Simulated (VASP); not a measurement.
A run of VASP 6.6.1:

INCAR

```
SYSTEM = MgSe
  PREC = Accurate
  ENCUT = 600
  EDIFF = 1E-6
  ISMEAR = -1
  SIGMA = 0.05
  LREAL = .FALSE.
  LASPH = .TRUE.
  NELM = 120
  ALGO = Normal
  ISIF = 2
  LWAVE = .FALSE.
  LCHARG = .TRUE.
  GGA = CA
  LELF = .TRUE.
  LVHAR = .TRUE.
  NBANDS = 11
  GGA_COMPAT = .FALSE.
```

KPOINTS

```
regular mesh
0
G
  5 5 5
  0 0 0
```

POSCAR

```
MgSe
1.0
    0.0000000000      2.7255000000      2.7255000000
    2.7255000000      0.0000000000      2.7255000000
    2.7255000000      2.7255000000      0.0000000000
Se Mg
1 1
Direct
    0.4869070000      0.5045460000      0.4975680000
    0.0032170000     -0.0091710000     -0.0084890000
```

Potentials or basis: VASP PAW LDA potentials, release 64 (Se, Mg).

The run is started by

```sh
$ cat potpaw_LDA.64/Se/POTCAR potpaw_LDA.64/Mg/POTCAR > POTCAR
$ mpirun -np 1 vasp_std > vasp.out
```

Hardware: 1 thread of Intel(R) Xeon(R) Platinum 8375C CPU @ 2.90GHz (Ice Lake), with other jobs on the host.

Problem. Estimate the wall time of this run.

Solution. Run time: 20 s on 1 thread of Intel(R) Xeon(R) Platinum 8375C CPU @ 2.90GHz (Ice Lake), on a shared host, peak memory 0.18 GiB. Counts: scf iterations 12, k points 63.
